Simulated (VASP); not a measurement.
# H3C4S4N in VASP: a series of runs

The runs below take H3C4S4N through single point, with r2SCAN+D3(BJ).

Everything below comes from runs of VASP 6.6.1. Logs are shortened: lines on timing, memory, paths and dates and some standing lists are left out, and cuts for length are marked.

## 1. The cell of the first run

The cell holds an amorphous packing of atoms, 36 atoms: a = 9.185 Å, b = 9.185 Å, c = 9.185 Å, α = 90.00°, β = 90.00°, γ = 90.00°.

## 2. Single point, r2SCAN+D3(BJ)

POSCAR reads:

```
H3C4S4N
1.0
    9.1850580000      0.0000000000      0.0000000000
    0.0000000000      9.1850580000      0.0000000000
    0.0000000000      0.0000000000      9.1850580000
C N H S
12 3 9 12
Direct
    0.0694322728      0.5134666414      0.8198217127
    0.1083456365      0.3652113987      0.8551572419
    0.4209421605      1.0425991671      0.6819978772
    0.3659028243      0.9004607927      0.7200697663
    0.7504083508      0.2314670995      0.9038744041
    0.6425091300      0.2018650231      1.0146883235
    0.8329013924      0.7194501975      0.1970806901
    0.3847602899      0.5178505040      0.3509774752
    0.1913228496      0.8601062303      0.2741650805
    0.8580432242      0.8343957018      0.7346603562
    0.4928382220      0.5077978714      0.8461245616
    0.8664211074      0.2130040251      0.3617411974
    0.1372788641      0.2462956794      0.8835815213
    0.3189026755      0.7883435377      0.7516811779
    0.5573949786      0.1766493026      1.1036009685
    0.0170559608      0.5647267596      0.9133140801
    0.1658689221      0.5768385648      0.7915197924
   -0.0057152801      0.5148175043      0.7278854286
    0.3970168422      1.1196973447      0.7691726242
    0.5380507926      1.0372152061      0.6641458893
    0.3688021481      1.0801547536      0.5822252963
    0.7355049512      0.3407100803      0.8593924187
    0.8592625790      0.2228769129      0.9503495096
    0.7423682064      0.1523193099      0.8153941101
    0.7499619701      0.8647075491      0.1724237275
    0.9137353322      0.5731973896      0.2249197887
    0.2571281035      0.4085310600      0.3362716982
    0.5133379698      0.6264987347      0.3631327206
    0.1280355777      0.8603675548      0.4312110235
    0.2546436125      0.8602275817      0.1175712754
    0.9795694554      0.9211663152      0.8131628183
    0.7370524457      0.7469582327      0.6544592444
    0.5326525333      0.5918403665      0.9864332993
    0.4528978097      0.4261340328      0.7034064452
    0.9744627586      0.1836527563      0.2352708038
    0.7587766306      0.2446260178      0.4884180512
```

INCAR.step1 reads:

```
PREC = Accurate
ENCUT = 520
ISMEAR = -1
SIGMA = 0.02
LREAL = Auto
LASPH = T
NELM = 80
NBANDS = 96
GGA = PE
ALGO = Normal
EDIFF = 1E-4
LWAVE = T
LCHARG = F
```

INCAR.step2 reads:

```
PREC = Accurate
ENCUT = 520
EDIFF = 1E-7
ISMEAR = -1
SIGMA = 0.02
LREAL = Auto
LASPH = T
NELM = 80
ALGO = Normal
ISIF = 2
LWAVE = F
LCHARG = F
METAGGA = R2SCAN
LMIXTAU = T
IVDW = 12
VDW_S6 = 1.0
VDW_S8 = 0.78981345
VDW_A1 = 0.49484001
VDW_A2 = 5.73083694
NBANDS = 96
ISTART = 1
```

KPOINTS reads:

```
regular mesh
0
Gamma
  1 1 1
```

Potentials or basis: VASP PAW PBE potentials, release 64 (C, N, H, S).

Command:

```
$ cat potpaw_PBE.64/C/POTCAR potpaw_PBE.64/N/POTCAR potpaw_PBE.64/H/POTCAR potpaw_PBE.64/S/POTCAR > POTCAR
$ cp INCAR.step1 INCAR
$ mpirun -np 1 vasp_gam > vasp.out
$ cp INCAR.step2 INCAR
$ mpirun -np 1 vasp_gam > vasp.out
```

OUTCAR:

```text
PREC = Accurate
   ENCUT = 520
   EDIFF = 1E-7
   ISMEAR = -1
   LREAL = Auto
   LASPH = T
   NELM = 80
   ISIF = 2
   METAGGA = R2SCAN
   IVDW = 12
   ISTART = 1
 IVDW          = 12

 ion  position               nearest neighbor table
   1  0.069  0.513  0.820-  18 1.09  16 1.09  17 1.09   2 1.44
   2  0.108  0.365  0.855-  13 1.15   1 1.44
   3  0.421  0.043  0.682-  20 1.09  21 1.09  19 1.09   4 1.44
   4  0.366  0.900  0.720-  14 1.15   3 1.44
   5  0.750  0.231  0.904-  23 1.09  22 1.09  24 1.09   6 1.45
   6  0.643  0.202  0.015-  15 1.15   5 1.45
   7  0.833  0.719  0.197-  25 1.55  26 1.56
   8  0.385  0.518  0.351-  27 1.55  28 1.55
   9  0.191  0.860  0.274-  30 1.55  29 1.56
  10  0.858  0.834  0.735-  31 1.55  32 1.56
  11  0.493  0.508  0.846-  33 1.55  34 1.55
  12  0.866  0.213  0.362-  35 1.55  36 1.55
  13  0.137  0.246  0.884-   2 1.15
  14  0.319  0.788  0.752-   4 1.15
  15  0.557  0.177  0.104-   6 1.15
  16  0.017  0.565  0.913-   1 1.09
  17  0.166  0.577  0.792-   1 1.09
  18  0.994  0.515  0.728-   1 1.09
[... 16 lines left out ...]
  35  0.974  0.184  0.235-  12 1.55
  36  0.759  0.245  0.488-  12 1.55

  LATTYP: Found a simple cubic cell.
 ALAT       =     9.1850580000

  Lattice vectors:

 A1 = (   9.1850580000,   0.0000000000,   0.0000000000)
 A2 = (   0.0000000000,   9.1850580000,   0.0000000000)
 A3 = (   0.0000000000,   0.0000000000,   9.1850580000)

Analysis of symmetry for initial positions (statically):
=====================================================================
 Subroutine PRICEL returns:
 Original cell was already a primitive cell.

 Routine SETGRP: Setting up the symmetry group for a
 simple cubic supercell.

 Subroutine GETGRP returns: Found  1 space group operations
 (whereof  1 operations were pure point group operations)
 out of a pool of 48 trial point group operations.

The static configuration has the point symmetry C_1 .

Analysis of symmetry for dynamics (positions and initial velocities):
=====================================================================
 Subroutine PRICEL returns:
 Original cell was already a primitive cell.

 Routine SETGRP: Setting up the symmetry group for a
 simple cubic supercell.

 Subroutine GETGRP returns: Found  1 space group operations
 (whereof  1 operations were pure point group operations)
 out of a pool of 48 trial point group operations.

The dynamic configuration has the point symmetry C_1 .

 Subroutine INISYM returns: Found  1 space group operations
 (whereof  1 operations are pure point group operations),
 and found     1 'primitive' translations

----------------------------------------------------------------------------------------

                                     Primitive cell

  volume of cell :     774.9001

  direct lattice vectors                    reciprocal lattice vectors
     9.185058000  0.000000000  0.000000000     0.108872475  0.000000000  0.000000000
     0.000000000  9.185058000  0.000000000     0.000000000  0.108872475  0.000000000
     0.000000000  0.000000000  9.185058000     0.000000000  0.000000000  0.108872475

  length of vectors
     9.185058000  9.185058000  9.185058000     0.108872475  0.108872475  0.108872475

  position of ions in fractional coordinates (direct lattice)
     0.069432273  0.513466641  0.819821713
     0.108345636  0.365211399  0.855157242
     0.420942160  0.042599167  0.681997877
     0.365902824  0.900460793  0.720069766
     0.750408351  0.231467100  0.903874404
     0.642509130  0.201865023  0.014688324
[... 28 lines left out ...]
     0.974462759  0.183652756  0.235270804
     0.758776631  0.244626018  0.488418051

  ion indices of the primitive-cell ions
   primitive index   ion index
                 1           1
                 2           2
                 3           3
                 4           4
                 5           5
                 6           6
[... 28 lines left out ...]
                35          35
                36          36

----------------------------------------------------------------------------------------

 KPOINTS: regular mesh

Automatic generation of k-mesh.
 Grid dimensions read from file:
 generate k-points for:    1    1    1

 Generating k-lattice:

  Cartesian coordinates                     Fractional coordinates (reciprocal lattice)
     0.108872475  0.000000000  0.000000000     1.000000000  0.000000000  0.000000000
     0.000000000  0.108872475  0.000000000     0.000000000  1.000000000  0.000000000
     0.000000000  0.000000000  0.108872475     0.000000000  0.000000000  1.000000000

  Length of vectors
     0.108872475  0.108872475  0.108872475

  Shift w.r.t. Gamma in fractional coordinates (k-lattice)
     0.000000000  0.000000000  0.000000000

 Subroutine IBZKPT returns following result:
 ===========================================

 Found      1 irreducible k-points:

 Following reciprocal coordinates:
            Coordinates               Weight
  0.000000  0.000000  0.000000      1.000000
   k-points           NKPTS =      1   k-points in BZ     NKDIM =      1   number of bands    NBANDS=     96
   number of dos      NEDOS =    301   number of ions     NIONS =     36
   total plane-waves  NPLWV = 343000
   dimension x,y,z NGX =    70 NGY =   70 NGZ =   70
   dimension x,y,z NGXF=   140 NGYF=  140 NGZF=  140
   ions per type =              12   3   9  12
   NGX,Y,Z   is equivalent  to a cutoff of  12.67, 12.67, 12.67 a.u.
   NGXF,Y,Z  is equivalent  to a cutoff of  25.34, 25.34, 25.34 a.u.
 SYSTEM =  unknown system
   PREC   = accura    normal or accurate (medium, high low for compatibility)
   ISTART =      1    job   : 0-new  1-cont  2-samecut
   ICHARG =      0    charge: 1-file 2-atom 10-const
   ISPIN  =      1    spin polarized calculation?
   LNONCOLLINEAR =      F non collinear calculations
   LSORBIT =      F    spin-orbit coupling
   LASPH  =      T    aspherical Exc in radial PAW
   ENCUT  =  520.0 eV  38.22 Ry    6.18 a.u.  17.08 17.08 17.08*2*pi/ulx,y,z
   NELM   =     80;   NELMIN=  2; NELMDL=  0     # of ELM steps
   EDIFF  = 0.1E-06   stopping-criterion for ELM
   LREAL  =      T    real-space projection
   EDIFFG = 0.1E-05   stopping-criterion for IOM
   NSW    =      0    number of steps for IOM
   IBRION =     -1    ionic relax: 0-MD 1-quasi-New 2-CG
   NFREE  =      0    steps in history (QN), initial steepest desc. (CG)
   ISIF   =      2    stress and relaxation
   ISYM   =      2    0-nonsym 1-usesym 2-fastsym
   POTIM  = 0.5000    time-step for ionic-motion
   TEBEG  =    0.0;   TEEND  =   0.0 temperature during run
   PSTRESS=    0.0 pullay stress
   NELECT =     144.0000    total number of electrons
   NUPDOWN=      -1.0000    fix difference up-down
   EMIN   =  10.00;   EMAX   =-10.00  energy-range for DOS
   EFERMI =   0.00;   METHOD = LEGACY
   ISMEAR =    -1;   SIGMA  =   0.02  broadening in eV -4-tet -1-fermi 0-gaus
   EFERMI_NEDOS =   21; number of points for ismear=-14 and -15
   IALGO  =     38    algorithm
   IMIX   =      4    mixing-type and parameters
     AMIX     =   0.40;   BMIX     =  1.00
     AMIX_MAG =   1.60;   BMIX_MAG =  1.00
  volume/ion in A,a.u.               =      21.53       145.26
  Fermi-wavevector in a.u.,A,eV,Ry     =   0.934216  1.765411 11.874603  0.872759
  Thomas-Fermi vector in A             =   2.060997
   LORBIT       =      0    0 simple, 1 ext, 2 COOP (PROOUT), +10 PAW based schemes
   METAGGA = R2SCAN    functional components
   LHFCALC =     F    Hartree Fock is set to
   AEXX    =    0.0000 exact exchange contribution
   IVDW    =    12    specifies the selected vdW correction
   LEPSILON=     F    determine dielectric tensor
   LRPA    =     F    only Hartree local field effects (RPA)
 non-spin polarized calculation
  energy-cutoff  :      520.00
  volume of cell :      774.90
 maximum number of plane-waves:     10408
 NGX is ok and might be reduce to    70
   NGX = 35   NGY = 35   NGZ = 35

 number of electron     144.0000002 magnetization

 Free energy of the ion-electron system (eV)
  ---------------------------------------------------
  ext. energy  EPLUGINS =         0.00000000
  ---------------------------------------------------
  free energy    TOTEN  =      -268.55043039 eV

  energy without entropy =     -268.55043039  energy(sigma->0) =     -268.55043039

 E-fermi :  -1.4940     XC(G=0):  -7.1317

 val. band max:       -2.0447259277   @ k =   0.0000   0.0000   0.0000
 cond. band min:       1.5777779907   @ k =   0.0000   0.0000   0.0000
 fundamental gap:      3.6225039184
 Fermi energy:        -1.4940103601

 k-point     1 :       0.0000    0.0000    0.0000
  band No.  band energies     occupation
      1     -19.4792      2.00000
      2     -19.4654      2.00000
      3     -19.3083      2.00000
      4     -17.9481      2.00000
      5     -17.8970      2.00000
      6     -17.8305      2.00000
[... 76 lines left out ...]
     83       2.1847      0.00000
     84       2.2948      0.00000
 [bands above 84 left out]

------------------------ aborting loop because EDIFF is reached ----------------------------------------

 Edisp (eV)   -1.68007

 E8    (eV) :    -0.3904

  FORCE on cell =-STRESS in cart. coord.  units (eV):
  Direction    XX          YY          ZZ          XY          YZ          ZX
  --------------------------------------------------------------------------------------
  -------------------------------------------------------------------------------------
  Total      -1.38207    -0.66137    -2.68727     0.56818    -1.13015     0.44910
  in kB      -2.85755    -1.36745    -5.55618     1.17477    -2.33669     0.92855
  external pressure =       -3.26 kB  Pullay stress =        0.00 kB

 VOLUME and BASIS-vectors are now :
 -----------------------------------------------------------------------------
  energy-cutoff  :      520.00
  volume of cell :      774.90
      direct lattice vectors                 reciprocal lattice vectors
     9.185058000  0.000000000  0.000000000     0.108872475  0.000000000  0.000000000
     0.000000000  9.185058000  0.000000000     0.000000000  0.108872475  0.000000000
     0.000000000  0.000000000  9.185058000     0.000000000  0.000000000  0.108872475

 POSITION                                       TOTAL-FORCE (eV/Angst)
 -----------------------------------------------------------------------------------
      0.63774      4.71622      7.53011         0.015914     -0.038314      0.008446
      0.99516      3.35449      7.85467        -0.166750      0.648201     -0.155670
      3.86638      0.39128      6.26419        -0.026303     -0.051340      0.022695
      3.36084      8.27078      6.61388         0.223829      0.513917     -0.126645
      6.89254      2.12604      8.30214         0.001404     -0.006212      0.000399
      5.90148      1.85414      0.13491         0.396018      0.122935     -0.482458
[... 28 lines left out ...]
      8.95050      1.68686      2.16098        -0.182891      0.013894      0.145840
      6.96941      2.24690      4.48615         0.145385     -0.041214     -0.220215
 -----------------------------------------------------------------------------------
    total drift:                               -0.004558     -0.010061      0.021752

  FREE ENERGIE OF THE ION-ELECTRON SYSTEM (eV)
  ---------------------------------------------------
  free  energy   TOTEN  =      -270.2305004686 eV

  energy  without entropy=     -270.2305004686  energy(sigma->0) =     -270.23050047
```

Run time: 13 min. Hardware: 1 thread of Intel Xeon 6975P-C, shared host; peak memory 0.81 GiB.

Results:

| Quantity | Value |
| --- | --- |
| Free energy | -270.2305 eV |
| Pressure | -0.3 GPa |
| Largest force | 0.715 eV/Å |
| Band gap on the k mesh | 3.62 eV |
| Dispersion energy per atom | -0.047 eV |

Forces in eV/Å, atoms in the order of the input:
```
C    0.016 -0.038  0.008
C   -0.167  0.648 -0.156
C   -0.026 -0.051  0.023
C    0.224  0.514 -0.127
C    0.001 -0.006  0.000
C    0.396  0.123 -0.482
C   -0.002 -0.022  0.030
C    0.025  0.000 -0.035
C   -0.009  0.038 -0.002
C    0.016  0.019 -0.017
C   -0.023 -0.005  0.008
C   -0.019  0.030  0.043
N    0.157 -0.678  0.162
N   -0.235 -0.531  0.160
N   -0.408 -0.132  0.447
H   -0.032  0.022  0.043
H    0.059  0.046 -0.016
H   -0.038 -0.002 -0.051
H   -0.023  0.024  0.054
H    0.072  0.000 -0.016
H   -0.028  0.034 -0.070
H    0.009 -0.002  0.025
H    0.043  0.004 -0.012
H   -0.011  0.037  0.023
S    0.157 -0.263  0.052
S   -0.147  0.294 -0.085
S    0.156  0.105  0.026
S   -0.159 -0.155  0.014
S    0.120 -0.028 -0.269
S   -0.107 -0.011  0.275
S   -0.158 -0.124 -0.085
S    0.149  0.112  0.088
S   -0.022 -0.100 -0.153
S    0.052  0.126  0.169
S   -0.183  0.014  0.146
S    0.145 -0.041 -0.220
```

Stress tensor (GPa, compression positive):
```
-0.29  0.12  0.09
 0.12 -0.14 -0.23
 0.09 -0.23 -0.56
```

Levels at points of the mesh, in eV from the valence-band top:
```csv
k point,band 70,band 71,band 72,band 73,band 74,band 75
"(0.00, 0.00, 0.00)",-0.13,-0.06,0.00,3.62,3.68,3.75
```

Caveat: the k points lie up to 0.68 Å⁻¹ apart; the PAW data sets were made with another functional, which shifts forces and pressure a little.

## 3. Single point, r2SCAN+D3(BJ)

POSCAR reads:

```
H3C4S4N
1.0
    9.1850580000      0.0000000000      0.0000000000
    0.0000000000      9.1850580000      0.0000000000
    0.0000000000      0.0000000000      9.1850580000
C N H S
12 3 9 12
Direct
    0.0749042630      0.5173728898      0.8208222528
    0.1170270237      0.3643744002      0.8575667132
    0.4299700666      1.0364877391      0.6845356883
    0.3580597967      0.8984156660      0.7141707761
    0.7391570091      0.2291112370      0.9030209717
    0.6295877500      0.2020673141      1.0105652027
    0.8444475800      0.7193095569      0.2048109005
    0.3881303744      0.5152607637      0.3577440665
    0.1919203994      0.8606586915      0.2744457357
    0.8637506698      0.8322103138      0.7293367119
    0.4993436078      0.5153478617      0.8442951585
    0.8734185456      0.2142501441      0.3628501856
    0.1323236064      0.2454747700      0.8952148152
    0.3141841891      0.7873875157      0.7515902458
    0.5459083655      0.1896885137      1.1050665113
   -0.0055633835      0.5540302522      0.8999834296
    0.1653990644      0.5934747500      0.8171314759
    0.0137941426      0.5064965295      0.7201805367
    0.3906888775      1.1169880473      0.7631089537
    0.5481838003      1.0339510104      0.6951834164
    0.4154247039      1.0796121266      0.5668336553
    0.7238604264      0.3366663553      0.8563800033
    0.8549646611      0.2104396075      0.9527539184
    0.7247858424      0.1495036830      0.8066797183
    0.7480518904      0.8563800033      0.1774294730
    0.9119702891      0.5685865021      0.2272495176
    0.2573200953      0.4048096376      0.3354578708
    0.5156309301      0.6226199116      0.3562525136
    0.1245609990      0.8620740337      0.4315813792
    0.2511470260      0.8587534232      0.1201843255
    0.9859926851      0.9222805125      0.8046873520
    0.7360432563      0.7556947381      0.6528320235
    0.5317549437      0.5961421256      0.9868636649
    0.4519840811      0.4197904902      0.7080194812
    0.9756824617      0.1873586427      0.2307878731
    0.7588847017      0.2459646961      0.4909168783
```

INCAR.step1 reads:

```
SYSTEM = H3C4S4N
ALGO = Normal
EDIFF = 1E-4
ENCUT = 520
GGA = PE
ISMEAR = -1
LASPH = .TRUE.
LCHARG = .FALSE.
LREAL = Auto
LWAVE = .TRUE.
NBANDS = 96
NELM = 60
PREC = Accurate
SIGMA = 0.02
```

INCAR.step2 reads:

```
SYSTEM = H3C4S4N
ALGO = Normal
EDIFF = 1E-6
ENCUT = 520
ISIF = 2
ISMEAR = -1
ISTART = 1
IVDW = 12
LASPH = .TRUE.
LCHARG = .FALSE.
LMIXTAU = .TRUE.
LREAL = Auto
LWAVE = .FALSE.
METAGGA = R2SCAN
NBANDS = 96
NELM = 60
PREC = Accurate
SIGMA = 0.02
VDW_A1 = 0.49484001
VDW_A2 = 5.73083694
VDW_S6 = 1.0
VDW_S8 = 0.78981345
```

KPOINTS reads:

```
k-points
0
G
  1 1 1
  0 0 0
```

Potentials or basis: VASP PAW PBE potentials, release 64 (C, N, H, S).

Command:

```
$ cat potpaw_PBE.64/C/POTCAR potpaw_PBE.64/N/POTCAR potpaw_PBE.64/H/POTCAR potpaw_PBE.64/S/POTCAR > POTCAR
$ cp INCAR.step1 INCAR
$ mpirun -np 1 vasp_gam > vasp.out
$ cp INCAR.step2 INCAR
$ mpirun -np 1 vasp_gam > vasp.out
```

It took 10 min on 1 thread of Intel Xeon 6975P-C, shared host; peak memory 0.81 GiB.

Results (log left out):

```yaml
Free_energy: -269.3873 eV
Pressure: -1.1 GPa
Largest_force: 2.494 eV/Å
Band_gap_on_the_k_mesh: 3.55 eV
Dispersion_energy_per_atom: -0.047 eV
```

Forces on the atoms (eV/Å):
```
C   -0.177 -1.678  0.308
C   -0.599  2.016  0.118
C   -0.331  0.901 -1.611
C    1.509  1.363 -0.359
C    1.517 -1.732 -0.912
C   -0.510  0.169  0.984
C   -1.330  0.724 -0.380
C   -1.823 -1.522 -0.762
C   -1.037  0.016  2.090
C    0.669  0.983  0.524
C   -0.906 -1.409 -1.255
C   -1.442  0.360  1.106
N    0.274 -0.720  0.030
N   -0.663 -0.993  0.219
N    0.334 -0.144 -0.534
H    0.105 -0.024  0.327
H    0.093 -0.070 -0.276
H    0.235  0.416 -0.498
H   -0.167  0.079 -0.177
H   -0.006 -0.597  0.244
H   -0.303 -0.747  1.689
H    0.305  0.263  0.125
H   -1.880  0.464 -0.958
H    0.389  0.952  1.348
S    0.573  0.008  0.146
S    0.751 -0.646  0.202
S    1.287  1.059  0.496
S    0.583  0.433  0.316
S    0.443 -0.004 -0.791
S    0.625  0.001 -1.326
S   -0.327 -0.410 -0.142
S   -0.427 -0.561 -0.365
S    0.268  0.326  0.126
S    0.596  1.131  1.083
S   -0.254  0.013  0.504
S    1.623 -0.418 -1.641
```

Stress tensor (GPa, compression positive):
```
-1.17 -0.03  0.18
-0.03 -0.52 -0.49
 0.18 -0.49 -1.48
```

Levels at points of the mesh, in eV from the valence-band top:
| k point | band 68 | band 69 | band 70 | band 71 | band 72 | band 73 | band 74 | band 75 | band 76 | band 77 |
| --- | --- | --- | --- | --- | --- | --- | --- | --- | --- | --- |
| (0.00, 0.00, 0.00) | -0.25 | -0.17 | -0.11 | -0.06 | 0.00 | 3.55 | 3.60 | 3.71 | 3.75 | 3.85 |

Caveat: the k points lie up to 0.68 Å⁻¹ apart; the PAW data sets were made with another functional, which shifts forces and pressure a little.

(Part 1 of 2 ends here.)
